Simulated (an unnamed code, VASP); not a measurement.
## TaN in VASP and in the unnamed code

The input POSCAR:

```
TaN
1.0
    2.9379988584      0.0000000000      0.0000000000
   -1.4689994292      2.5443816477      0.0000000000
    0.0000000000      0.0000000000      2.8830000000
Ta N
1 1
Direct
    0.3408205103      0.6816410205      0.5112307654
    0.0000000000      0.0000000000      0.0000000000
```

Contents of INCAR.step1:

```
SYSTEM = TaN
PREC = Accurate
ENCUT = 520
ISMEAR = 0
SIGMA = 0.15
LREAL = .FALSE.
LASPH = .TRUE.
NELM = 80
NBANDS = 15
GGA = PE
ALGO = Normal
EDIFF = 1E-4
LWAVE = .TRUE.
LCHARG = .FALSE.
```

Contents of INCAR.step2:

```
SYSTEM = TaN
PREC = Accurate
ENCUT = 520
EDIFF = 1E-6
ISMEAR = 0
SIGMA = 0.15
LREAL = .FALSE.
LASPH = .TRUE.
NELM = 80
ALGO = Normal
ISIF = 2
LWAVE = .FALSE.
LCHARG = .FALSE.
METAGGA = R2SCAN
LMIXTAU = .TRUE.
NBANDS = 15
ISTART = 1
```

Contents of KPOINTS:

```
regular mesh
0
G
  18 18 16
  0 0 0
```

Input for the unnamed code:

```yaml
crystal:
  lattice:
    - [2.9379988584, 0.0, 0.0]
    - [-1.4689994292, 2.5443816477, 0.0]
    - [0.0, 0.0, 2.883]
  atoms:
    - { symbol: Ta, position: [0.3408205103, 0.6816410205, 0.5112307654] }
    - { symbol: "N", position: [0.0, 0.0, 0.0] }
basis:
  ecutwfc: 500
kpoints:
  mp_grid: { grid: [18, 18, 16] }
hamiltonian:
  xc: r2scan
scf:
  occupations: { method: gaussian, width: 0.15 }
output:
  forces: true
  stress: true
  eigenvalues: true
```

Change from the starting cell: all Ta atoms moved -0.050 Å, as atom 1 towards its neighbour atom 2 (N) at 2.226 Å.

Alike in both runs: task single point; functional r2SCAN; k mesh 18 × 18 × 16; occupations gaussian, width 0.15 eV; no spin polarisation.

|  | VASP | unnamed code |
| --- | --- | --- |
| version | VASP 6.6.1 | unnamed code |
| potentials or method | VASP PAW PBE potentials, release 64 (Ta_pv, N) | scalar-relativistic, plane waves, PAW |
| plane-wave cutoff (eV) | 520 | 500 |
| valence electrons in the cell | 16 | 18 |

The unnamed code gave:

- gap on the k mesh at the Fermi level (eV): none
- pressure (GPa): 0.2
- traceless stress, the component that is largest in VASP (GPa): 0.68
- rms of the force components (eV/Å): 0.397

Task: Estimate VASP's values.

Result: gap on the k mesh at the Fermi level (eV): none; pressure (GPa): 1.8; traceless stress, the component that is largest in VASP (GPa): 0.84; rms of the force components (eV/Å): 0.398.

VASP's potentials were made for PBE, not for r2SCAN. Atom by atom the forces differ by 0.002 eV/Å (rms over components). A gap of «none» marks a metal or a gap that the smearing closes. VASP's potentials hold 16 valence electrons a cell and the unnamed code's 18, so a difference there can come from the potentials and not from the codes.

Neither program's run includes spin-orbit coupling.

Time and hardware:

|  | VASP | unnamed code |
| --- | --- | --- |
| wall time | not given | 82 s |
| run on | 1 core | 1 thread |
| processor | Intel Xeon Platinum 8259CL (Skylake/Cascade Lake) | Arm Neoverse V1 |
| launch command | `mpirun -np 1 vasp_std > vasp.out` | `dft run input.yaml --threads 1 --pin off --max-ram 2560MiB --backend cpu --events-out ev --progress --plain --runs-dir out` |

Each run was timed once on a shared host, so it is rough. A run may also have computed things that aren't shown. The unnamed code was a development build. These times show the scale of the cost.
